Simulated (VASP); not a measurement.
Here is a VASP 6.6.1 calculation.

INCAR

```
SYSTEM = Ta
  PREC = Accurate
  ENCUT = 400
  EDIFF = 1E-8
  ISMEAR = -1
  SIGMA = 0.03
  LREAL = .False.
  LASPH = .True.
  NELM = 120
  ALGO = Normal
  ISIF = 2
  LWAVE = .False.
  LCHARG = .False.
  GGA = PE
  LEFG = .True.
  NBANDS = 12
  GGA_COMPAT = .False.
```

KPOINTS

```
regular mesh
0
Gamma
  13 13 13
  0 0 0
```

POSCAR

```
Ta
1.0
    2.7044412442      0.0000000000      0.0000000000
    0.0000000000      2.7044412442      0.0000000000
    0.0000000000      0.0000000000      2.7044412442
Ta
1
Direct
    0.0000000000      0.0000000000      0.0000000000
```

Potentials or basis: VASP PAW PBE potentials, release 64 (Ta_pv).

Run with:

```bash
$ cat potpaw_PBE.64/Ta_pv/POTCAR > POTCAR
$ mpirun -np 1 vasp_std > vasp.out
```

Q: Estimate the pressure.

A: 6.5 GPa.

Caveat: without QUAD_EFG the Cq values of the log hold for a quadrupole moment of 1 mb, not for the nuclei.

The VASP run behind this needed 8.4 s on one MPI rank of Intel Xeon Platinum 8375C (Ice Lake). The host was shared with other jobs.
